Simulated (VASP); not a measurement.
# Co (P6_3/mmc) in VASP: notebook

Runs on Co. Level: LDA. Tasks: single point.

Program: VASP 6.6.1. These are calculated values, not measurements. Logs are shortened: lines on timing, memory, paths and dates and some standing lists are left out, and cuts for length are marked.

## Step 1: The cell of the first run

The structure is hexagonal, space group P6_3/mmc (No. 194). The conventional cell has a = 2.492 Å, b = 2.492 Å, c = 4.015 Å, α = 90.00°, β = 90.00°, γ = 120.00°. Co (site symmetry -6m2) has 12 Co at 2.47 to 2.49 Å within 3.3 Å.

## Step 2: Single point, LDA (volume scaled by 1.12)

INCAR

```
  ALGO = Normal
  EDIFF = 1E-7
  ENCUT = 520
  GGA = CA
  ISIF = 2
  ISMEAR = -1
  LASPH = T
  LCHARG = F
  LREAL = F
  LWAVE = F
  NBANDS = 16
  NELM = 80
  PREC = Accurate
  SIGMA = 0.1
```

KPOINTS

```
k-points
0
Gamma
  25 25 13
```

POSCAR

```
Co
1.0
    2.4919492053      0.0000000000      0.0000000000
   -1.2459746026      2.1580913167      0.0000000000
    0.0000000000      0.0000000000      4.0145127864
Co
2
Direct
    0.3333333333      0.6666666667      0.2500000000
    0.6666666667      0.3333333333      0.7500000000
```

Potentials or basis: VASP PAW LDA potentials, release 64 (Co).

The run is started by

```sh
$ cat potpaw_LDA.64/Co/POTCAR > POTCAR
$ mpirun -np 1 vasp_std > vasp.out
```

OUTCAR:

```text
EDIFF = 1E-7
   ENCUT = 520
   GGA = CA
   ISIF = 2
   ISMEAR = -1
   LASPH = T
   LREAL = F
   NELM = 80
   PREC = Accurate

 ion  position               nearest neighbor table
   1  0.333  0.667  0.250-   2 2.47   2 2.47   2 2.47   2 2.47   2 2.47   2 2.47
   2  0.667  0.333  0.750-   1 2.47   1 2.47   1 2.47   1 2.47   1 2.47   1 2.47

  LATTYP: Found a hexagonal cell.
 ALAT       =     2.4919492053
 C/A-ratio  =     1.6109930242

  Lattice vectors:

 A1 = (   2.4919492053,   0.0000000000,   0.0000000000)
 A2 = (  -1.2459746026,   2.1580913167,   0.0000000000)
 A3 = (   0.0000000000,   0.0000000000,   4.0145127864)

Analysis of symmetry for initial positions (statically):
=====================================================================
 Subroutine PRICEL returns:
 Original cell was already a primitive cell.

 Routine SETGRP: Setting up the symmetry group for a
 hexagonal supercell.

 Subroutine GETGRP returns: Found 24 space group operations
 (whereof 12 operations were pure point group operations)
 out of a pool of 24 trial point group operations.

The static configuration has the point symmetry D_3d.
 The point group associated with its full space group is D_6h.

Analysis of symmetry for dynamics (positions and initial velocities):
=====================================================================
 Subroutine PRICEL returns:
 Original cell was already a primitive cell.

 Routine SETGRP: Setting up the symmetry group for a
 hexagonal supercell.

 Subroutine GETGRP returns: Found 24 space group operations
 (whereof 12 operations were pure point group operations)
 out of a pool of 24 trial point group operations.

The dynamic configuration has the point symmetry D_3d.
 The point group associated with its full space group is D_6h.

 Subroutine INISYM returns: Found 24 space group operations
 (whereof 12 operations are pure point group operations),
 and found     1 'primitive' translations

----------------------------------------------------------------------------------------

                                     Primitive cell

  volume of cell :      21.5895

  direct lattice vectors                    reciprocal lattice vectors
     2.491949205  0.000000000  0.000000000     0.401292289  0.231686211  0.000000000
    -1.245974603  2.158091317  0.000000000     0.000000000  0.463372422  0.000000000
     0.000000000  0.000000000  4.014512786     0.000000000  0.000000000  0.249096230

  length of vectors
     2.491949205  2.491949205  4.014512786     0.463372422  0.463372422  0.249096230

  position of ions in fractional coordinates (direct lattice)
     0.333333333  0.666666667  0.250000000
     0.666666667  0.333333333  0.750000000

  ion indices of the primitive-cell ions
   primitive index   ion index
                 1           1
                 2           2

----------------------------------------------------------------------------------------

 KPOINTS: k-points

Automatic generation of k-mesh.
 Grid dimensions read from file:
 generate k-points for:   25   25   13

 Generating k-lattice:

  Cartesian coordinates                     Fractional coordinates (reciprocal lattice)
     0.016051692  0.009267448  0.000000000     0.040000000  0.000000000  0.000000000
     0.000000000  0.018534897  0.000000000     0.000000000  0.040000000  0.000000000
     0.000000000  0.000000000  0.019161248     0.000000000  0.000000000  0.076923077

  Length of vectors
     0.018534897  0.018534897  0.019161248

  Shift w.r.t. Gamma in fractional coordinates (k-lattice)
     0.000000000  0.000000000  0.000000000

 Subroutine IBZKPT returns following result:
 ===========================================

 Found    455 irreducible k-points:

 Following reciprocal coordinates:
            Coordinates               Weight
  0.000000  0.000000  0.000000      1.000000
  0.040000  0.000000  0.000000      6.000000
  0.080000  0.000000  0.000000      6.000000
  0.120000  0.000000  0.000000      6.000000
  0.160000  0.000000  0.000000      6.000000
  0.200000  0.000000  0.000000      6.000000
[... 16 lines left out ...]
  0.400000  0.040000  0.000000     12.000000
  0.440000  0.040000  0.000000     12.000000
 [... further k-points ...]
   k-points           NKPTS =    455   k-points in BZ     NKDIM =    455   number of bands    NBANDS=     16
   number of dos      NEDOS =    301   number of ions     NIONS =      2
   total plane-waves  NPLWV =  12000
   dimension x,y,z NGX =    20 NGY =   20 NGZ =   30
   dimension x,y,z NGXF=    40 NGYF=   40 NGZF=   60
   ions per type =               2
   NGX,Y,Z   is equivalent  to a cutoff of  13.34, 13.34, 12.42 a.u.
   NGXF,Y,Z  is equivalent  to a cutoff of  26.69, 26.69, 24.85 a.u.
 SYSTEM =  unknown system
   PREC   = accura    normal or accurate (medium, high low for compatibility)
   ISTART =      0    job   : 0-new  1-cont  2-samecut
   ICHARG =      2    charge: 1-file 2-atom 10-const
   ISPIN  =      1    spin polarized calculation?
   LNONCOLLINEAR =      F non collinear calculations
   LSORBIT =      F    spin-orbit coupling
   LASPH  =      T    aspherical Exc in radial PAW
   ENCUT  =  520.0 eV  38.22 Ry    6.18 a.u.   4.63  4.63  7.46*2*pi/ulx,y,z
   NELM   =     80;   NELMIN=  2; NELMDL= -5     # of ELM steps
   EDIFF  = 0.1E-06   stopping-criterion for ELM
   LREAL  =      F    real-space projection
   EDIFFG = 0.1E-05   stopping-criterion for IOM
   NSW    =      0    number of steps for IOM
   IBRION =     -1    ionic relax: 0-MD 1-quasi-New 2-CG
   NFREE  =      0    steps in history (QN), initial steepest desc. (CG)
   ISIF   =      2    stress and relaxation
   ISYM   =      2    0-nonsym 1-usesym 2-fastsym
   POTIM  = 0.5000    time-step for ionic-motion
   TEBEG  =    0.0;   TEEND  =   0.0 temperature during run
   PSTRESS=    0.0 pullay stress
   NELECT =      18.0000    total number of electrons
   NUPDOWN=      -1.0000    fix difference up-down
   EMIN   =  10.00;   EMAX   =-10.00  energy-range for DOS
   EFERMI =   0.00;   METHOD = LEGACY
   ISMEAR =    -1;   SIGMA  =   0.10  broadening in eV -4-tet -1-fermi 0-gaus
   EFERMI_NEDOS =   21; number of points for ismear=-14 and -15
   IALGO  =     38    algorithm
   IMIX   =      4    mixing-type and parameters
     AMIX     =   0.40;   BMIX     =  1.00
     AMIX_MAG =   1.60;   BMIX_MAG =  1.00
  volume/ion in A,a.u.               =      10.79        72.85
  Fermi-wavevector in a.u.,A,eV,Ry     =   1.540819  2.911726 32.301921  2.374124
  Thomas-Fermi vector in A             =   2.646853
   LORBIT       =      0    0 simple, 1 ext, 2 COOP (PROOUT), +10 PAW based schemes
   GGA     = CA    functional components
   LHFCALC =     F    Hartree Fock is set to
   AEXX    =    0.0000 exact exchange contribution
   IVDW    =     0    specifies the selected vdW correction
   LEPSILON=     F    determine dielectric tensor
   LRPA    =     F    only Hartree local field effects (RPA)
 non-spin polarized calculation
  energy-cutoff  :      520.00
  volume of cell :       21.59
 maximum number of plane-waves:       597
 NGX is ok and might be reduce to    20
   NGX =  9   NGY =  9   NGZ = 15

 number of electron      17.9999994 magnetization

 Free energy of the ion-electron system (eV)
  ---------------------------------------------------
  ext. energy  EPLUGINS =         0.00000000
  ---------------------------------------------------
  free energy    TOTEN  =       -15.93644369 eV

  energy without entropy =      -15.74799803  energy(sigma->0) =      -15.84222086

 E-fermi :   9.9342     XC(G=0): -13.7822

 val. band max:        9.9338837434   @ k =   0.3600   0.0400   0.3077
 cond. band min:       9.9344489150   @ k =   0.2000   0.1600   0.3077
 fundamental gap:      0.0005651716
 Fermi energy:         9.9342470098

 k-point     1 :       0.0000    0.0000    0.0000
  band No.  band energies     occupation
      1       1.1213      2.00000
      2       5.3017      2.00000
      3       8.1340      2.00000
      4       8.1613      2.00000
      5       8.1613      2.00000
      6       8.5045      2.00000
[... 8 lines left out ...]
     15      34.6189      0.00000
     16      34.6190      0.00000

 k-point     2 :       0.0400    0.0000    0.0000
  band No.  band energies     occupation
      1       1.1778      2.00000
      2       5.3383      2.00000
      3       8.0372      2.00000
      4       8.1891      2.00000
      5       8.2490      2.00000
      6       8.4894      2.00000
[... 8 lines left out ...]
     15      33.4404      0.00000
     16      33.8205      0.00000

 k-point     3 :       0.0800    0.0000    0.0000
  band No.  band energies     occupation
      1       1.3462      2.00000
      2       5.4442      2.00000
      3       7.9115      2.00000
      4       8.2714      2.00000
      5       8.3440      2.00000
      6       8.4534      2.00000
[... 8 lines left out ...]
     15      32.5708      0.00000
     16      32.6267      0.00000

 k-point     4 :       0.1200    0.0000    0.0000
  band No.  band energies     occupation
      1       1.6226      2.00000
      2       5.6083      2.00000
      3       7.7685      2.00000
      4       8.2830      2.00000
      5       8.3486      2.00000
      6       8.4050      2.00000
[... 8 lines left out ...]
     15      31.4423      0.00000
     16      32.1048      0.00000

 k-point     5 :       0.1600    0.0000    0.0000
  band No.  band energies     occupation
      1       2.0003      2.00000
      2       5.8088      2.00000
      3       7.6180      2.00000
      4       7.8591      2.00000
      5       8.2716      2.00000
      6       8.5845      2.00000
[... 8 lines left out ...]
     15      30.3114      0.00000
     16      31.7103      0.00000

 k-point     6 :       0.2000    0.0000    0.0000
  band No.  band energies     occupation
      1       2.4682      2.00000
      2       6.0101      2.00000
      3       7.4710      2.00000
      4       7.4803      2.00000
      5       8.1941      2.00000
      6       8.5044      2.00000
[... 8 lines left out ...]
     15      29.2492      0.00000
     16      31.2756      0.00000

 k-point     7 :       0.2400    0.0000    0.0000
  band No.  band energies     occupation
      1       3.0098      2.00000
      2       6.1611      2.00000
      3       7.1295      2.00000
      4       7.3845      2.00000
      5       8.1449      2.00000
      6       8.3949      2.00000
[... 8 lines left out ...]
     15      28.2676      0.00000
     16      30.6172      0.00000

 k-point     8 :       0.2800    0.0000    0.0000
  band No.  band energies     occupation
      1       3.5991      2.00000
      2       6.2167      2.00000
      3       6.8370      2.00000
      4       7.3522      2.00000
      5       8.1505      2.00000
      6       8.2896      2.00000
[... 8 lines left out ...]
     15      27.3789      0.00000
     16      29.1121      0.00000

 k-point     9 :       0.3200    0.0000    0.0000
  band No.  band energies     occupation
      1       4.1966      2.00000
      2       6.1800      2.00000
      3       6.5942      2.00000
      4       7.3772      2.00000
      5       8.1937      2.00000
      6       8.2185      2.00000
[... 8 lines left out ...]
     15      26.5974      0.00000
     16      27.6824      0.00000
[... 172 lines left out ...]
 k-point    19 :       0.2400    0.0400    0.0000
  band No.  band energies     occupation
      1       3.3376      2.00000
      2       6.2254      2.00000
      3       6.9687      2.00000
      4       7.3288      2.00000
      5       8.1445      2.00000
      6       8.2910      2.00000
[... 8 lines left out ...]
     15      27.1926      0.00000
     16      29.8769      0.00000

 k-point    20 :       0.2800    0.0400    0.0000
  band No.  band energies     occupation
      1       3.9357      2.00000
      2       6.2308      2.00000
      3       6.7061      2.00000
      4       7.3255      2.00000
      5       8.1818      2.00000
      6       8.1966      2.00000
[... 8 lines left out ...]
     15      26.4238      0.00000
     16      28.4132      0.00000

 k-point    21 :       0.3200    0.0400    0.0000
  band No.  band energies     occupation
      1       4.5161      2.00000
      2       6.1628      2.00000
      3       6.4918      2.00000
      4       7.3746      2.00000
      5       8.1156      2.00000
      6       8.2719      2.00000
[... 8 lines left out ...]
     15      25.7470      0.00000
     16      27.0258      0.00000

 k-point    22 :       0.3600    0.0400    0.0000
  band No.  band energies     occupation
      1       5.0168      2.00000
      2       6.0666      2.00000
      3       6.3258      2.00000
      4       7.4743      2.00000
      5       8.0509      2.00000
      6       8.2972      2.00000
[... 8 lines left out ...]
     15      25.1794      0.00000
     16      25.7272      0.00000

 k-point    23 :       0.4000    0.0400    0.0000
  band No.  band energies     occupation
      1       5.3851      2.00000
      2       5.9702      2.00000
      3       6.2076      2.00000
      4       7.6177      2.00000
      5       8.0044      2.00000
      6       8.2358      2.00000
[... 8 lines left out ...]
     15      24.5491      0.00000
     16      24.7237      0.00000

 k-point    24 :       0.4400    0.0400    0.0000
  band No.  band energies     occupation
      1       5.6136      2.00000
      2       5.8835      2.00000
      3       6.1369      2.00000
      4       7.7540      2.00000
      5       7.9766      2.00000
      6       8.1966      2.00000
[... 8 lines left out ...]
     15      23.5931      0.00000
     16      24.3305      0.00000

 [... further k-points ...]

------------------------ aborting loop because EDIFF is reached ----------------------------------------

  FORCE on cell =-STRESS in cart. coord.  units (eV):
  Direction    XX          YY          ZZ          XY          YZ          ZX
  --------------------------------------------------------------------------------------
  -------------------------------------------------------------------------------------
  Total       -3.6126757     -3.6126757     -3.7148822     -0.0000000      0.0000000     -0.0000000
  in kB     -268.1005559   -268.1005559   -275.6854120     -0.0000000      0.0000000     -0.0000000
  external PRESSURE =    -270.6288413 kB  Pullay stress =       0.0000000 kB

 VOLUME and BASIS-vectors are now :
 -----------------------------------------------------------------------------
  energy-cutoff  :      520.00
  volume of cell :       21.59
      direct lattice vectors                 reciprocal lattice vectors
     2.491949205  0.000000000  0.000000000     0.401292289  0.231686211  0.000000000
    -1.245974603  2.158091317  0.000000000     0.000000000  0.463372422  0.000000000
     0.000000000  0.000000000  4.014512786     0.000000000  0.000000000  0.249096230

 POSITION                                       TOTAL-FORCE (eV/Angst)
 -----------------------------------------------------------------------------------
     -0.00000      1.43873      1.00363        -0.000000      0.000000      0.000000
      1.24597      0.71936      3.01088         0.000000      0.000000      0.000000
 -----------------------------------------------------------------------------------
    total drift:                                0.000000     -0.000000     -0.000000

  FREE ENERGIE OF THE ION-ELECTRON SYSTEM (eV)
  ---------------------------------------------------
  free  energy   TOTEN  =       -15.9364436907 eV

  energy  without entropy=      -15.7479980347  energy(sigma->0) =      -15.84222086
```

Run time: 86 s. Hardware: 1 thread of AMD EPYC 7R13 (Zen 3), shared host; peak memory 0.2 GiB.

What came out:

```
Free energy            : -15.9364 eV
Pressure               : -27.1 GPa
Band gap on the k mesh : zero (band 9 reaches 10.29 eV, above the bottom of band 10 at 8.84 eV)
```

Stress tensor (GPa, compression positive):
```
-26.81   0.00   0.00
  0.00 -26.81   0.00
  0.00   0.00 -27.57
```

Caveat: the run has no spin polarisation.

(Continued in part 2 of 2.)
